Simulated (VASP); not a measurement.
# BeCd2Te3 (Cc) in VASP: relaxation of cell and atoms with PBE

Aim: the relaxation of cell and atoms of BeCd2Te3 with PBE.

Everything below comes from runs of VASP 6.6.1. Logs are shortened: lines on timing, memory, paths and dates and some standing lists are left out, and cuts for length are marked.

## (1) The cell of the first run

Symmetry: Cc, No. 9, monoclinic system. Conventional cell: a = 7.666 Å, b = 13.425 Å, c = 7.615 Å, α = 90.00°, β = 108.51°, γ = 90.00°. Be (site symmetry 1) has 4 Te at 2.46 to 2.52 Å within 3.3 Å. Cd (site symmetry 1) has 4 Te at 2.85 to 2.88 Å within 3.8 Å. Cd (site symmetry 1) has 4 Te at 2.84 to 2.86 Å within 3.7 Å. Within 3.3 Å of Te (site symmetry 1) lie 2 Be at 2.49 to 2.52 Å and 2 Cd at 2.86 to 2.88 Å. Within 3.3 Å of Te (site symmetry 1) lie 1 Be at 2.47 Å and 3 Cd at 2.84 to 2.86 Å. Te (site symmetry 1) has 1 Be at 2.46 Å and 3 Cd at 2.85 to 2.86 Å within 3.3 Å.

## (2) Relaxation of cell and atoms, PBE

INCAR

```
PREC = Accurate ; ENCUT = 600
EDIFF = 1E-6 ; ISMEAR = 0
SIGMA = 0.02 ; LREAL = F
LASPH = T ; NELM = 100
ALGO = Normal ; ISIF = 3
LWAVE = F ; LCHARG = F
GGA = PE ; IBRION = 2
NSW = 100 ; EDIFFG = -0.01
KPAR = 2
```

KPOINTS

```
Automatic mesh
0
Gamma
  4 4 4
```

POSCAR

```
BeCd2Te3
1.0
    3.8330196715     -6.7124450202      0.0000000000
    3.8330196715      6.7124450202      0.0000000000
   -2.4169677436      0.0000000000      7.2209382067
Be Cd Te
2 4 6
Direct
    0.9261980651      0.0777908244      0.0033669479
    0.0777908244      0.9261980651      0.5033669479
    0.5886097485      0.4168230740      0.0004697330
    0.2403001880      0.7562103721      0.0002644369
    0.4168230740      0.5886097485      0.5004697330
    0.7562103721      0.2403001880      0.5002644369
    0.9612673788      0.8299480847      0.1550060885
    0.6574607347      0.1143960417      0.1081658075
    0.2557444608      0.4252510272      0.1077269862
    0.4252510272      0.2557444608      0.6077269862
    0.8299480847      0.9612673788      0.6550060885
    0.1143960417      0.6574607347      0.6081658075
```

Potentials or basis: VASP PAW PBE potentials, release 64 (Be, Cd, Te).

The run is started by

```sh
cat potpaw_PBE.64/Be/POTCAR potpaw_PBE.64/Cd/POTCAR potpaw_PBE.64/Te/POTCAR > POTCAR
mpirun -np 2 vasp_std > vasp.out
```

OUTCAR:

```text
PREC = Accurate
   ENCUT = 600
   EDIFF = 1E-6
   ISMEAR = 0
   LREAL = F
   LASPH = T
   NELM = 100
   ISIF = 3
   GGA = PE
   IBRION = 2
   NSW = 100
   EDIFFG = -0.01

 ion  position               nearest neighbor table
   1  0.926  0.078  0.003-   9 2.46   8 2.47   7 2.49  11 2.52
   2  0.078  0.926  0.503-  10 2.46  12 2.47  11 2.49   7 2.52
   3  0.589  0.417  0.000-   9 2.85  10 2.85   8 2.86   7 2.88
   4  0.240  0.756  0.000-  12 2.84   8 2.85   9 2.86   7 2.86
   5  0.417  0.589  0.500-  10 2.85   9 2.85  12 2.86  11 2.88
   6  0.756  0.240  0.500-   8 2.84  12 2.85  10 2.86  11 2.86
   7  0.961  0.830  0.155-   1 2.49   2 2.52   4 2.86   3 2.88
   8  0.657  0.114  0.108-   1 2.47   6 2.84   4 2.85   3 2.86
   9  0.256  0.425  0.108-   1 2.46   3 2.85   5 2.85   4 2.86
  10  0.425  0.256  0.608-   2 2.46   5 2.85   3 2.85   6 2.86
  11  0.830  0.961  0.655-   2 2.49   1 2.52   6 2.86   5 2.88
  12  0.114  0.657  0.608-   2 2.47   4 2.84   6 2.85   5 2.86

  LATTYP: Found a base centered monoclinic cell.
 ALAT       =     7.6660393430
 B/A-ratio  =     1.7512159069
 C/A-ratio  =     0.9933032350
 COS(beta)  =    -0.3174080674

  Lattice vectors:

 A1 = (   3.8330196715,  -6.7124450202,   0.0000000000)
 A2 = (   3.8330196715,   6.7124450202,   0.0000000000)
 A3 = (  -2.4169677436,   0.0000000000,   7.2209382067)

Analysis of symmetry for initial positions (statically):
=====================================================================
 Subroutine PRICEL returns:
 Original cell was already a primitive cell.

 Routine SETGRP: Setting up the symmetry group for a
 base centered monoclinic supercell.

 Subroutine GETGRP returns: Found  2 space group operations
 (whereof  1 operations were pure point group operations)
 out of a pool of  4 trial point group operations.

The static configuration has the point symmetry C_1 .
 The point group associated with its full space group is C_1h.

Analysis of symmetry for dynamics (positions and initial velocities):
=====================================================================
 Subroutine PRICEL returns:
 Original cell was already a primitive cell.

 Routine SETGRP: Setting up the symmetry group for a
 base centered monoclinic supercell.

 Subroutine GETGRP returns: Found  2 space group operations
 (whereof  1 operations were pure point group operations)
 out of a pool of  4 trial point group operations.

The dynamic configuration has the point symmetry C_1 .
[... 107 lines left out ...]
   NGX,Y,Z   is equivalent  to a cutoff of  13.76, 13.76, 13.97 a.u.
   NGXF,Y,Z  is equivalent  to a cutoff of  27.53, 27.53, 27.95 a.u.
 SYSTEM =  unknown system
   PREC   = accura    normal or accurate (medium, high low for compatibility)
   ISTART =      0    job   : 0-new  1-cont  2-samecut
   ICHARG =      2    charge: 1-file 2-atom 10-const
   ISPIN  =      1    spin polarized calculation?
   LNONCOLLINEAR =      F non collinear calculations
   LSORBIT =      F    spin-orbit coupling
   LASPH  =      T    aspherical Exc in radial PAW
   ENCUT  =  600.0 eV  44.10 Ry    6.64 a.u.  15.44 15.44 15.21*2*pi/ulx,y,z
   NELM   =    100;   NELMIN=  2; NELMDL= -5     # of ELM steps
   EDIFF  = 0.1E-05   stopping-criterion for ELM
   LREAL  =      F    real-space projection
   EDIFFG = -.1E-01   stopping-criterion for IOM
   NSW    =    100    number of steps for IOM
   IBRION =      2    ionic relax: 0-MD 1-quasi-New 2-CG
   NFREE  =      1    steps in history (QN), initial steepest desc. (CG)
   ISIF   =      3    stress and relaxation
   ISYM   =      2    0-nonsym 1-usesym 2-fastsym
   POTIM  = 0.5000    time-step for ionic-motion
   TEBEG  =    0.0;   TEEND  =   0.0 temperature during run
   PSTRESS=    0.0 pullay stress
   NELECT =      88.0000    total number of electrons
   NUPDOWN=      -1.0000    fix difference up-down
   EMIN   =  10.00;   EMAX   =-10.00  energy-range for DOS
   EFERMI =   0.00;   METHOD = LEGACY
   ISMEAR =     0;   SIGMA  =   0.02  broadening in eV -4-tet -1-fermi 0-gaus
   EFERMI_NEDOS =   21; number of points for ismear=-14 and -15
   IALGO  =     38    algorithm
   IMIX   =      4    mixing-type and parameters
     AMIX     =   0.40;   BMIX     =  1.00
     AMIX_MAG =   1.60;   BMIX_MAG =  1.00
  volume/ion in A,a.u.               =      30.96       208.96
  Fermi-wavevector in a.u.,A,eV,Ry     =   1.012870  1.914048 13.958307  1.025907
  Thomas-Fermi vector in A             =   2.146006
   LORBIT       =      0    0 simple, 1 ext, 2 COOP (PROOUT), +10 PAW based schemes
   GGA     = PE    functional components
   LHFCALC =     F    Hartree Fock is set to
   AEXX    =    0.0000 exact exchange contribution
   IVDW    =     0    specifies the selected vdW correction
   LEPSILON=     F    determine dielectric tensor
   LRPA    =     F    only Hartree local field effects (RPA)
 conjugate gradient relaxation of ions
 non-spin polarized calculation
 Gauss-broadening in eV      SIGMA  =   0.02
  energy-cutoff  :      600.00
  volume of cell :      371.57
 maximum number of plane-waves:     12458
 NGX is ok and might be reduce to    64

--------------------------------------- Ionic step        1  -------------------------------------------

 number of electron      87.9999999 magnetization

 Free energy of the ion-electron system (eV)
  ---------------------------------------------------
  ext. energy  EPLUGINS =         0.00000000
  ---------------------------------------------------
  free energy    TOTEN  =       -34.18018387 eV

  energy without entropy =      -34.18018387  energy(sigma->0) =      -34.18018387

------------------------ aborting loop because EDIFF is reached ----------------------------------------

  FORCE on cell =-STRESS in cart. coord.  units (eV):
  Direction    XX          YY          ZZ          XY          YZ          ZX
  --------------------------------------------------------------------------------------
  -------------------------------------------------------------------------------------
  Total        0.1306133      0.1937621      0.1836613      0.0000000      0.0000000     -0.0007382
  in kB        0.5631868      0.8354761      0.7919227      0.0000000      0.0000000     -0.0031831
  external PRESSURE =       0.7301952 kB  Pullay stress =       0.0000000 kB
[... 217 lines left out ...]
--------------------------------------- Ionic step        6  -------------------------------------------

 number of electron      87.9999998 magnetization

 Free energy of the ion-electron system (eV)
  ---------------------------------------------------
  ext. energy  EPLUGINS =         0.00000000
  ---------------------------------------------------
  free energy    TOTEN  =       -34.18055465 eV

  energy without entropy =      -34.18055465  energy(sigma->0) =      -34.18055465

 E-fermi :   2.8586     XC(G=0):  -8.6167

 val. band max:        2.7391785278   @ k =   0.0000   0.0000   0.0000
 cond. band min:       4.0003114526   @ k =   0.0000   0.0000   0.0000
 fundamental gap:      1.2611329249
 Fermi energy:         2.8586146080

 k-point     1 :       0.0000    0.0000    0.0000
  band No.  band energies     occupation
      1      -8.5478      2.00000
      2      -7.9368      2.00000
      3      -7.7240      2.00000
      4      -7.7146      2.00000
      5      -7.7011      2.00000
      6      -7.6855      2.00000
[... 1348 lines left out ...]
  FREE ENERGIE OF THE ION-ELECTRON SYSTEM (eV)
  ---------------------------------------------------
  free  energy   TOTEN  =       -34.1805546550 eV

  energy  without entropy=      -34.1805546550  energy(sigma->0) =      -34.18055465

 reached required accuracy - stopping structural energy minimisation
```

OSZICAR:

```text
N       E                     dE             d eps       ncg     rms          rms(c)
DAV:   1     0.569522210704E+03    0.56952E+03   -0.40391E+04  2496   0.162E+03
DAV:   2     0.637018674313E+01   -0.56315E+03   -0.55036E+03  2776   0.331E+02
[... 43 lines left out ...]
   5 F= -.34180489E+02 E0= -.34180489E+02  d E =-.304762E-03
       N       E                     dE             d eps       ncg     rms          rms(c)
DAV:   1    -0.341805960429E+02   -0.10771E-03   -0.82731E-03  2496   0.404E-01    0.523E-02
DAV:   2    -0.341805612041E+02    0.34839E-04   -0.18005E-04  2968   0.882E-02    0.177E-02
DAV:   3    -0.341805546477E+02    0.65564E-05   -0.17263E-05  2896   0.213E-02    0.133E-02
DAV:   4    -0.341805546550E+02   -0.72268E-08   -0.29353E-06  2076   0.893E-03
   6 F= -.34180555E+02 E0= -.34180555E+02  d E =-.660235E-04
```

Wall time 10 min (2 MPI ranks of Intel Xeon 6975P-C (Granite Rapids), shared host); peak memory 0.95 GiB.

What came out:

```
Free energy                           : -34.1806 eV
Relaxed volume                        : 31.03 Å³/atom
Relaxed cell                          : a = 7.736 Å, b = 7.736 Å, c = 7.619 Å, α = 99.05°, β = 99.05°, γ = 120.56°
Space group after relaxing (to 0.1 Å) : Cc (No. 9)
Energy gained by relaxing             : 0.0 meV/atom
Ionic steps                           : 6
Pressure after relaxing               : 0.0 GPa
Largest force after relaxing          : 0.009 eV/Å
Band gap on the k mesh                : 1.26 eV
```

Forces in eV/Å, atoms in the order of the input:
```
Be  -0.001  0.005  0.007
Be  -0.001 -0.005  0.007
Cd   0.002 -0.003  0.003
Cd  -0.005 -0.003  0.002
Cd   0.002  0.003  0.003
Cd  -0.005  0.003  0.002
Te   0.004  0.000 -0.004
Te   0.000  0.000 -0.004
Te  -0.001 -0.003 -0.003
Te  -0.001  0.003 -0.003
Te   0.004  0.000 -0.004
Te   0.000  0.000 -0.004
```

Step by step:
| step | energy change (eV) | largest force (eV/Å) | pressure (GPa) | volume (Å³) |
| --- | --- | --- | --- | --- |
| 1 | 0.0000 | 0.0250 | 0.07 | 371.57 |
| 2 | -0.0003 | 0.0161 | 0.01 | 372.33 |
| 3 | -0.0003 | 0.0135 | -0.03 | 372.57 |
| 4 | -0.0003 | 0.0144 | -0.02 | 372.49 |
| 5 | -0.0003 | 0.0152 | -0.02 | 372.42 |
| 6 | -0.0004 | 0.0087 | -0.01 | 372.34 |

Final structure:
```xyz
12
Lattice="3.8350 -6.7186 0.0000 3.8350 6.7186 0.0000 -2.4182 0.0000 7.2254" Properties=species:S:1:pos:R:3 pbc="T T T"
Be    3.8421   -5.6992    0.0264
Be    2.6330    5.6992    3.6390
Cd    3.8553   -1.1546    0.0041
Cd    3.8202    3.4659    0.0026
Cd    2.6461    1.1546    3.6168
Cd    2.6111   -3.4659    3.6152
Te    6.4952   -0.8821    1.1186
Te    2.6991   -3.6494    0.7805
Te    2.3502    1.1386    0.7774
Te    1.1411   -1.1386    4.3901
Te    5.2861    0.8821    4.7313
Te    1.4900    3.6494    4.3931
```

Caveat: spin-orbit coupling is left out, which moves the levels of the heavy elements.
